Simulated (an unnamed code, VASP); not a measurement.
Two plane-wave programs on Li2O

```
Li O
1.0
     1.67893   -2.90071    0.00000
     1.67893    2.90071    0.00000
     0.00000    0.00000    4.34799
Li O
2 1
Direct
  0.33315 0.66685 0.00000
  0.66685 0.33315 0.00000
  0.00000 0.00000 0.00000
```

Alike in both runs: functional PBE; k mesh 5 × 5 × 3; occupations gaussian, width 0.15 eV; no spin polarisation.

The unnamed code relaxed the structure, and its values are those at the end. VASP's run is a single point on that final structure, the one shown.

|  | VASP | unnamed code |
| --- | --- | --- |
| version | VASP 6.6.1 | unnamed code |
| potentials or method | VASP PAW PBE potentials, release 64 (Li_sv, O), cutoff 750 eV | scalar-relativistic, plane waves, PAW |
| valence electrons in the cell | 12 | 12 |

|  | VASP | unnamed code | unnamed code less VASP |
| --- | --- | --- | --- |
| gap on the k mesh at the Fermi level (eV) | 3.27 | 3.28 | +0.002 |
| least direct gap on the mesh (eV) | 3.99 | 3.99 | +0.001 |
| pressure (GPa) | 0.1 | 0.1 | +0.04 |

The functional is the same, so the differences come from potentials, cutoffs and numerics.

The k mesh is coarse, so the values compare programs but aren't converged.

Run times:

- unnamed code: 5.6 s of wall time on 1 thread of an Arm Neoverse V2, started by `dft run input.yaml --threads 1 --pin off --max-ram 2560MiB --backend cpu --events-out ev --progress --plain --runs-dir out`.

Each run was timed once on a shared host, so it is rough. The unnamed code's time covers its whole relaxation, of 10 steps. The unnamed code was a development build. These times show the scale of the cost.
